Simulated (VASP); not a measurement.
Wanted: the native input for a VASP 6.6.1 run.

```
Task                   : relaxation of volume and atoms at fixed shape
Functional             : PBE
Potentials or basis    : VASP PAW PBE potentials, release 64 (Nb_sv)
Cutoff                 : 500 eV
k mesh                 : 9 × 9 × 9
Occupations            : gaussian, width 0.02 eV
Spin                   : no spin polarisation
Dipole correction      : no
Further INCAR settings : ALGO = Normal; EDIFF = 1e-07; IBRION = 2; EDIFFG = -0.02; NSW = 80; ISIF = 8
```

The structure of Nb lies in POSCAR:

```
Nb
1.0
   -1.6639500000      1.6639500000      1.6639500000
    1.6639500000     -1.6639500000      1.6639500000
    1.6639500000      1.6639500000     -1.6639500000
Nb
1
Direct
    0.0000000000      0.0000000000      0.0000000000
```

One way to write it, as run:

INCAR

```
  PREC = Accurate
  ENCUT = 500
  EDIFF = 1E-7
  ISMEAR = 0
  SIGMA = 0.02
  LREAL = F
  LASPH = T
  NELM = 120
  ALGO = Normal
  ISIF = 8
  LWAVE = F
  LCHARG = F
  GGA = PE
  IBRION = 2
  NSW = 80
  EDIFFG = -0.02
  GGA_COMPAT = F
  NELMIN = 4
```

KPOINTS

```
regular mesh
0
Gamma
  9 9 9
```

Potentials or basis: VASP PAW PBE potentials, release 64 (Nb_sv).

The run is started by

```sh
$ cat potpaw_PBE.64/Nb_sv/POTCAR > POTCAR
$ mpirun -np 1 vasp_std > vasp.out
```

It gave:

```yaml
Relaxed_volume: 18.06 Å³/atom
Relaxed_cell: a = 2.863 Å, b = 2.863 Å, c = 2.863 Å, α = 109.47°, β = 109.47°, γ = 109.47°
Space_group_after_relaxing_to_0.1_Å: Im-3m (No. 229)
Energy_gained_by_relaxing: 3.8 meV/atom
Ionic_steps: 3
Pressure_after_relaxing: 0.0 GPa
Band_gap_on_the_k_mesh: zero (an odd number of electrons rules out a gap without spin polarisation)
```

Wall time 16 s on 1 thread of AMD EPYC 7R13 Processor (Zen 3), on a shared host, peak memory 0.11 GiB.
